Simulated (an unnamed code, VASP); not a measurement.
## One calculation of BiTe, two programs

File INCAR:

```
ALGO     = Normal         # electronic algorithm
EDIFF    = 1E-7           # SCF threshold, eV
EDIFFG   = -0.04          # ionic threshold
ENCUT    = 600            # plane-wave cutoff, eV
GGA      = PE             # functional
IBRION   = 2              # ionic algorithm
ISIF     = 3              # what is computed and relaxed
ISMEAR   = 0              # smearing method
LASPH    = T              # aspherical terms in the spheres
LCHARG   = F              # write CHGCAR
LREAL    = F              # projectors in reciprocal space
LWAVE    = F              # write WAVECAR
NELM     = 60             # most SCF steps
NSW      = 90             # ionic steps
PREC     = Accurate       # precision mode
SIGMA    = 0.1            # smearing width, eV
```

The input KPOINTS:

```
k-points
0
Gamma
  6 6 4
```

File POSCAR:

```
BiTe
1.0
    5.3593837177      0.0000000000      0.0000000000
   -2.6796918588      4.6413624481      0.0000000000
    0.0000000000      0.0000000000      6.9015720325
Bi Te
2 2
Direct
    0.3333333333      0.6666666667      0.2500000000
    0.6666666667      0.3333333333      0.7500000000
    0.3333333333      0.6666666667      0.7500000000
    0.6666666667      0.3333333333      0.2500000000
```

Input for the unnamed code:

```yaml
crystal:
  lattice:
    - [5.3593837177, 0.0, 0.0]
    - [-2.6796918588, 4.6413624481, 0.0]
    - [0.0, 0.0, 6.9015720325]
  atoms:
    - { symbol: Bi, position: [0.3333333333, 0.6666666667, 0.25] }
    - { symbol: Bi, position: [0.6666666667, 0.3333333333, 0.75] }
    - { symbol: Te, position: [0.3333333333, 0.6666666667, 0.75] }
    - { symbol: Te, position: [0.6666666667, 0.3333333333, 0.25] }
basis:
  ecutwfc: 420
kpoints:
  mp_grid: { grid: [6, 6, 4] }
hamiltonian:
  xc: pbe
scf:
  occupations: { method: gaussian, width: 0.1 }
  lower_state_search: "off"
output:
  forces: true
  stress: true
  eigenvalues: true
relax:
  adjacent_minimum: "off"
  f_tol: 0.04
  max_steps: 70
  cell: { stress_tol: 0.4 }
```

Change from the starting cell: species swapped into the CdTe type (P6_3mc, No. 186).

Alike in both runs: task relaxation of cell and atoms; functional PBE; k mesh 6 × 6 × 4; occupations gaussian, width 0.1 eV; no spin polarisation.

```csv
,VASP,unnamed code
version,VASP 6.6.1,unnamed code
potentials or method,"VASP PAW PBE potentials, release 64 (Bi_d, Te)","scalar-relativistic, plane waves, PAW"
plane-wave cutoff (eV),600,420
valence electrons in the cell,42,62
```

VASP gave:

* gap on the k mesh at the Fermi level, each at its own relaxed structure (eV): none
* relaxed volume (Å³/atom): 42.50
* relaxed length of the cell vector where the two differ most in proportion (Å): 6.449

Which values does the unnamed code return?

gap on the k mesh at the Fermi level, each at its own relaxed structure (eV): none; relaxed volume (Å³/atom): 42.67; relaxed length of the cell vector where the two differ most in proportion (Å): 6.461.

A gap of «none» marks a metal or a gap that the smearing closes. VASP's potentials hold 42 valence electrons a cell and the unnamed code's 62, so a difference there can come from the potentials and not from the codes.

Spin-orbit coupling is off throughout.

Run times:

- unnamed code: 24 s of wall time on 1 thread of an Intel Xeon Platinum 8488C (Sapphire Rapids), started by `dft run input.yaml --threads 1 --pin off --max-ram 2560MiB --backend cpu --events-out ev --progress --plain --runs-dir out`.

Each run was timed once on a host shared with other jobs, which can slow it. The unnamed code's time covers its whole relaxation, of 5 steps. The unnamed code was a development build. These times show the scale of the cost.
